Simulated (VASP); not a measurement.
Here is a VASP 6.6.1 calculation.

Contents of INCAR:

```
PREC = Accurate
ENCUT = 420
EDIFF = 1E-6
ISMEAR = -1
SIGMA = 0.1
LREAL = False
LASPH = True
NELM = 120
ALGO = Normal
ISIF = 2
LWAVE = False
LCHARG = False
GGA = PE
NBANDS = 30
GGA_COMPAT = False
```

Contents of KPOINTS:

```
regular mesh
0
Gamma
  4 4 2
```

POSCAR

```
ZnB2Ir2Cl
1.0
    0.0028540000      3.3636330000     -0.0066890000
    3.3697820000      0.0028540000      0.0062680000
    1.6729710000      1.6974890000     -7.1375640000
Ir B Zn Cl
2 2 1 1
Direct
    0.3479397218      0.3614164653      0.2560040078
    0.6490491922      0.6447431813      0.7402714372
    0.8671680492      0.2961320666      0.4359726468
    0.3184719168      0.6825864905      0.4450133398
   -0.0105490782     -0.0181687373      1.0163671641
    0.1155025065      0.1364048811      0.7232651630
```

Potentials or basis: VASP PAW PBE potentials, release 64 (Ir, B, Zn, Cl).

Run with:

```console
$ cat potpaw_PBE.64/Ir/POTCAR potpaw_PBE.64/B/POTCAR potpaw_PBE.64/Zn/POTCAR potpaw_PBE.64/Cl/POTCAR > POTCAR
$ mpirun -np 1 vasp_std > vasp.out
```

(1) Estimate the largest force.

(2) Estimate the band gap on the k mesh.

(3) Predict the pressure.

## Answers

(1) 4.509 eV/Å.

(2) zero (an odd number of electrons rules out a gap without spin polarisation).

(3) 8.9 GPa.

Caveat: the k points lie up to 0.48 Å⁻¹ apart, too coarse for converged energies and pressures of a metal; spin-orbit coupling is left out, which moves the levels of the heavy elements; an odd number of electrons without spin polarisation forces a metal; a magnetic or distorted state may lie lower.

The PBE single point behind this (6 atoms in its input) took 35 s on one MPI rank of Intel Xeon 8481C. The host was shared with other jobs, which can slow a run.
